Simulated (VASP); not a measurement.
# K (Im-3m) in VASP: relaxation of cell and atoms with PBE

Aim: the relaxation of cell and atoms of K with PBE.

All numbers are computed with VASP 6.6.1; they aren't measurements. Logs are shortened: lines on timing, memory, paths and dates and some standing lists are left out, and cuts for length are marked.

## (1) The cell of the first run

The structure is cubic, space group Im-3m (No. 229). The conventional cell has a = 5.284 Å, b = 5.284 Å, c = 5.284 Å, α = 90.00°, β = 90.00°, γ = 90.00°.

## (2) Relaxation of cell and atoms, PBE

Contents of INCAR:

```
PREC     = Accurate       # precision mode
ENCUT    = 500            # plane-wave cutoff, eV
EDIFF    = 1E-7           # SCF threshold, eV
ISMEAR   = 1              # smearing method
SIGMA    = 0.05           # smearing width, eV
LREAL    = F              # projectors in reciprocal space
LASPH    = T              # aspherical terms in the spheres
NELM     = 120            # most SCF steps
ALGO     = Normal         # electronic algorithm
ISIF     = 3              # what is computed and relaxed
LWAVE    = F              # write WAVECAR
LCHARG   = F              # write CHGCAR
GGA      = PE             # functional
IBRION   = 2              # ionic algorithm
NSW      = 80             # ionic steps
EDIFFG   = -0.01          # ionic threshold
GGA_COMPAT= F            
NELMIN   = 4
```

Contents of KPOINTS:

```
regular mesh
0
Gamma
  4 4 4
```

Contents of POSCAR:

```
K
1.0
    5.2839724875      0.0000000000      0.0000000000
    0.0000000000      5.2839724875      0.0000000000
    0.0000000000      0.0000000000      5.2839724875
K
2
Direct
    0.0000000000      0.0000000000      0.0000000000
    0.5000000000      0.5000000000      0.5000000000
```

Potentials or basis: VASP PAW PBE potentials, release 64 (K_sv).

On the command line:

```bash
cat potpaw_PBE.64/K_sv/POTCAR > POTCAR
mpirun -np 1 vasp_std > vasp.out
```

OUTCAR:

```text
PREC = Accurate
   ENCUT = 500
   EDIFF = 1E-7
   ISMEAR = 1
   LREAL = F
   LASPH = T
   NELM = 120
   ISIF = 3
   GGA = PE
   IBRION = 2
   NSW = 80
   EDIFFG = -0.01
   NELMIN = 4

 ion  position               nearest neighbor table
   1  0.000  0.000  0.000-
   2  0.500  0.500  0.500-

  LATTYP: Found a simple cubic cell.
 ALAT       =     5.2839724875

  Lattice vectors:

 A1 = (   5.2839724875,   0.0000000000,   0.0000000000)
 A2 = (   0.0000000000,   5.2839724875,   0.0000000000)
 A3 = (   0.0000000000,   0.0000000000,   5.2839724875)

Analysis of symmetry for initial positions (statically):
=====================================================================
 Subroutine PRICEL returns following result:

  LATTYP: Found a body centered cubic cell.
 ALAT       =     5.2839724875

  Lattice vectors:

 A1 = (   2.6419862437,   2.6419862438,  -2.6419862437)
 A2 = (  -2.6419862437,   2.6419862437,   2.6419862437)
 A3 = (   2.6419862437,  -2.6419862437,   2.6419862438)

   2 primitive cells build up your supercell.

 Routine SETGRP: Setting up the symmetry group for a
 simple cubic supercell.

 Subroutine GETGRP returns: Found 48 space group operations
 (whereof 48 operations were pure point group operations)
 out of a pool of 48 trial point group operations.

The static configuration has the point symmetry O_h .

Analysis of symmetry for dynamics (positions and initial velocities):
=====================================================================
 Subroutine PRICEL returns following result:

  LATTYP: Found a body centered cubic cell.
 ALAT       =     5.2839724875

  Lattice vectors:

 A1 = (   2.6419862437,   2.6419862438,  -2.6419862437)
 A2 = (  -2.6419862437,   2.6419862437,   2.6419862437)
 A3 = (   2.6419862437,  -2.6419862437,   2.6419862438)

   2 primitive cells build up your supercell.

 Routine SETGRP: Setting up the symmetry group for a
 simple cubic supercell.

 Subroutine GETGRP returns: Found 48 space group operations
 (whereof 48 operations were pure point group operations)
 out of a pool of 48 trial point group operations.

The dynamic configuration has the point symmetry O_h .

 Subroutine INISYM returns: Found 48 space group operations
 (whereof 48 operations are pure point group operations),
 and found     2 'primitive' translations

----------------------------------------------------------------------------------------

                                     Primitive cell

  volume of cell :      73.7652

  direct lattice vectors                    reciprocal lattice vectors
     2.641986244  2.641986244 -2.641986244     0.189251553  0.189251553  0.000000000
    -2.641986244  2.641986244  2.641986244    -0.000000000  0.189251553  0.189251553
     2.641986244 -2.641986244  2.641986244     0.189251553  0.000000000  0.189251553

  length of vectors
     4.576054407  4.576054407  4.576054407     0.267642113  0.267642113  0.267642113

  position of ions in fractional coordinates (direct lattice)
     0.000000000  0.000000000  0.000000000

  ion indices of the primitive-cell ions
   primitive index   ion index
                 1           1

----------------------------------------------------------------------------------------

 KPOINTS: regular mesh

Automatic generation of k-mesh.
 Grid dimensions read from file:
 generate k-points for:    4    4    4

 Generating k-lattice:

  Cartesian coordinates                     Fractional coordinates (reciprocal lattice)
     0.047312888  0.000000000  0.000000000     0.250000000  0.000000000  0.000000000
     0.000000000  0.047312888  0.000000000     0.000000000  0.250000000  0.000000000
     0.000000000  0.000000000  0.047312888     0.000000000  0.000000000  0.250000000

  Length of vectors
     0.047312888  0.047312888  0.047312888

  Shift w.r.t. Gamma in fractional coordinates (k-lattice)
     0.000000000  0.000000000  0.000000000

 Subroutine IBZKPT returns following result:
 ===========================================

 Found     10 irreducible k-points:

 Following reciprocal coordinates:
            Coordinates               Weight
  0.000000  0.000000  0.000000      1.000000
  0.250000  0.000000  0.000000      6.000000
  0.500000  0.000000  0.000000      3.000000
  0.250000  0.250000  0.000000     12.000000
  0.500000  0.250000  0.000000     12.000000
  0.500000  0.500000  0.000000      3.000000
  0.250000  0.250000  0.250000      8.000000
  0.500000  0.250000  0.250000     12.000000
  0.500000  0.500000  0.250000      6.000000
  0.500000  0.500000  0.500000      1.000000
   k-points           NKPTS =     10   k-points in BZ     NKDIM =     10   number of bands    NBANDS=     13
   number of dos      NEDOS =    301   number of ions     NIONS =      2
   total plane-waves  NPLWV =  64000
   dimension x,y,z NGX =    40 NGY =   40 NGZ =   40
   dimension x,y,z NGXF=    80 NGYF=   80 NGZF=   80
   ions per type =               2
   NGX,Y,Z   is equivalent  to a cutoff of  12.58, 12.58, 12.58 a.u.
   NGXF,Y,Z  is equivalent  to a cutoff of  25.17, 25.17, 25.17 a.u.
 SYSTEM =  unknown system
   PREC   = accura    normal or accurate (medium, high low for compatibility)
   ISTART =      0    job   : 0-new  1-cont  2-samecut
   ICHARG =      2    charge: 1-file 2-atom 10-const
   ISPIN  =      1    spin polarized calculation?
   LNONCOLLINEAR =      F non collinear calculations
   LSORBIT =      F    spin-orbit coupling
   LASPH  =      T    aspherical Exc in radial PAW
   ENCUT  =  500.0 eV  36.75 Ry    6.06 a.u.   9.63  9.63  9.63*2*pi/ulx,y,z
   NELM   =    120;   NELMIN=  4; NELMDL= -5     # of ELM steps
   EDIFF  = 0.1E-06   stopping-criterion for ELM
   LREAL  =      F    real-space projection
   EDIFFG = -.1E-01   stopping-criterion for IOM
   NSW    =     80    number of steps for IOM
   IBRION =      2    ionic relax: 0-MD 1-quasi-New 2-CG
   NFREE  =      1    steps in history (QN), initial steepest desc. (CG)
   ISIF   =      3    stress and relaxation
   ISYM   =      2    0-nonsym 1-usesym 2-fastsym
   POTIM  = 0.5000    time-step for ionic-motion
   TEBEG  =    0.0;   TEEND  =   0.0 temperature during run
   PSTRESS=    0.0 pullay stress
   NELECT =      18.0000    total number of electrons
   NUPDOWN=      -1.0000    fix difference up-down
   EMIN   =  10.00;   EMAX   =-10.00  energy-range for DOS
   EFERMI =   0.00;   METHOD = LEGACY
   ISMEAR =     1;   SIGMA  =   0.05  broadening in eV -4-tet -1-fermi 0-gaus
   EFERMI_NEDOS =   21; number of points for ismear=-14 and -15
   IALGO  =     38    algorithm
   IMIX   =      4    mixing-type and parameters
     AMIX     =   0.40;   BMIX     =  1.00
     AMIX_MAG =   1.60;   BMIX_MAG =  1.00
  volume/ion in A,a.u.               =      73.77       497.79
  Fermi-wavevector in a.u.,A,eV,Ry     =   0.811967  1.534395  8.970194  0.659291
  Thomas-Fermi vector in A             =   1.921424
   LORBIT       =      0    0 simple, 1 ext, 2 COOP (PROOUT), +10 PAW based schemes
   GGA     = PE    functional components
   LHFCALC =     F    Hartree Fock is set to
   AEXX    =    0.0000 exact exchange contribution
   IVDW    =     0    specifies the selected vdW correction
   LEPSILON=     F    determine dielectric tensor
   LRPA    =     F    only Hartree local field effects (RPA)
 conjugate gradient relaxation of ions
 non-spin polarized calculation
 Methfessel and Paxton  Order N= 1 SIGMA  =   0.05
  energy-cutoff  :      500.00
  volume of cell :      147.53
 maximum number of plane-waves:      3840
 NGX is ok and might be reduce to    40

 number of electron      17.9999994 magnetization

 Free energy of the ion-electron system (eV)
  ---------------------------------------------------
  ext. energy  EPLUGINS =         0.00000000
  ---------------------------------------------------
  free energy    TOTEN  =        -2.06181736 eV

  energy without entropy =       -2.05750677  energy(sigma->0) =       -2.06038050

 E-fermi :  -0.1717     XC(G=0):  -5.6442

 val. band max:       -0.4873709096   @ k =   0.5000   0.2500   0.0000
 cond. band min:      -0.1589386621   @ k =   0.5000   0.2500   0.2500
 fundamental gap:      0.3284322475
 Fermi energy:        -0.1716964364

 k-point     1 :       0.0000    0.0000    0.0000
  band No.  band energies     occupation
      1     -32.2601      2.00000
      2     -32.2529      2.00000
      3     -15.7581      2.00000
      4     -15.7581      2.00000
      5     -15.7581      2.00000
      6     -15.7098      2.00000
      7     -15.7098      2.00000
      8     -15.7098      2.00000
      9      -2.2784      2.00000
     10       1.5477      0.00000
     11       1.5477      0.00000
     12       3.3443      0.00000
     13       3.3443      0.00000

 k-point     2 :       0.2500    0.0000    0.0000
  band No.  band energies     occupation
      1     -32.2590      2.00000
      2     -32.2539      2.00000
      3     -15.7562      2.00000
      4     -15.7507      2.00000
      5     -15.7507      2.00000
      6     -15.7221      2.00000
      7     -15.7165      2.00000
      8     -15.7165      2.00000
      9      -1.8952      2.00000
     10       0.6759     -0.00000
     11       1.8514      0.00000
     12       3.2949      0.00000
     13       3.2949      0.00000

 k-point     3 :       0.5000    0.0000    0.0000
  band No.  band energies     occupation
      1     -32.2563      2.00000
      2     -32.2563      2.00000
      3     -15.7443      2.00000
      4     -15.7443      2.00000
      5     -15.7332      2.00000
      6     -15.7332      2.00000
      7     -15.7332      2.00000
      8     -15.7332      2.00000
      9      -0.8190      2.00000
     10      -0.8190      2.00000
     11       2.7388      0.00000
     12       2.7388      0.00000
     13       3.3913      0.00000
[... 81 lines left out ...]
 k-point     9 :       0.5000    0.5000    0.2500
  band No.  band energies     occupation
      1     -32.2560      2.00000
      2     -32.2560      2.00000
      3     -15.7663      2.00000
      4     -15.7663      2.00000
      5     -15.7373      2.00000
      6     -15.7373      2.00000
      7     -15.7191      2.00000
      8     -15.7191      2.00000
      9       0.7009     -0.00000
     10       0.7009     -0.00000
     11       0.7526     -0.00000
     12       0.7526     -0.00000
     13       2.3035      0.00000

 k-point    10 :       0.5000    0.5000    0.5000
  band No.  band energies     occupation
      1     -32.2559      2.00000
      2     -32.2559      2.00000
      3     -15.7423      2.00000
      4     -15.7423      2.00000
      5     -15.7423      2.00000
      6     -15.7423      2.00000
      7     -15.7423      2.00000
      8     -15.7423      2.00000
      9       1.3438      0.00000
     10       1.3438      0.00000
     11       1.3438      0.00000
     12       1.3438      0.00000
     13       1.3438      0.00000

------------------------ aborting loop because EDIFF is reached ----------------------------------------

  FORCE on cell =-STRESS in cart. coord.  units (eV):
  Direction    XX          YY          ZZ          XY          YZ          ZX
  --------------------------------------------------------------------------------------
  -------------------------------------------------------------------------------------
  Total        0.0068246      0.0068246      0.0068246      0.0000000     -0.0000000     -0.0000000
  in kB        0.0741155      0.0741155      0.0741155      0.0000000     -0.0000000     -0.0000000
  external PRESSURE =       0.0741155 kB  Pullay stress =       0.0000000 kB

 VOLUME and BASIS-vectors are now :
 -----------------------------------------------------------------------------
  energy-cutoff  :      500.00
  volume of cell :      147.53
      direct lattice vectors                 reciprocal lattice vectors
     5.283972487  0.000000000  0.000000000     0.189251553  0.000000000  0.000000000
     0.000000000  5.283972487  0.000000000     0.000000000  0.189251553  0.000000000
     0.000000000  0.000000000  5.283972487     0.000000000  0.000000000  0.189251553

 POSITION                                       TOTAL-FORCE (eV/Angst)
 -----------------------------------------------------------------------------------
      0.00000      0.00000      0.00000         0.000000     -0.000000      0.000000
      2.64199      2.64199      2.64199        -0.000000      0.000000     -0.000000
 -----------------------------------------------------------------------------------
    total drift:                               -0.000000      0.000000     -0.000000

  FREE ENERGIE OF THE ION-ELECTRON SYSTEM (eV)
  ---------------------------------------------------
  free  energy   TOTEN  =        -2.0618173603 eV

  energy  without entropy=       -2.0575067677  energy(sigma->0) =       -2.06038050

 reached required accuracy - stopping structural energy minimisation
```

Wall time 22 s (1 thread of Intel Xeon 8481C, shared host); peak memory 0.23 GiB.

Results:

* Free energy: -2.0618 eV
* Pressure after relaxing: 0.0 GPa
* Band gap on the k mesh: zero (bands 9 and 10 overlap by 2.16 eV)

Final structure:
```
CELL_PARAMETERS angstrom
5.28397 0.00000 0.00000
0.00000 5.28397 0.00000
0.00000 0.00000 5.28397
ATOMIC_POSITIONS crystal
K 0.00000 0.00000 0.00000
K 0.50000 0.50000 0.50000
```

Caveat: the relaxation stopped at its first step, so nothing moved.

The gap in the log of VASP goes by the Fermi energy; the results here count the filled bands.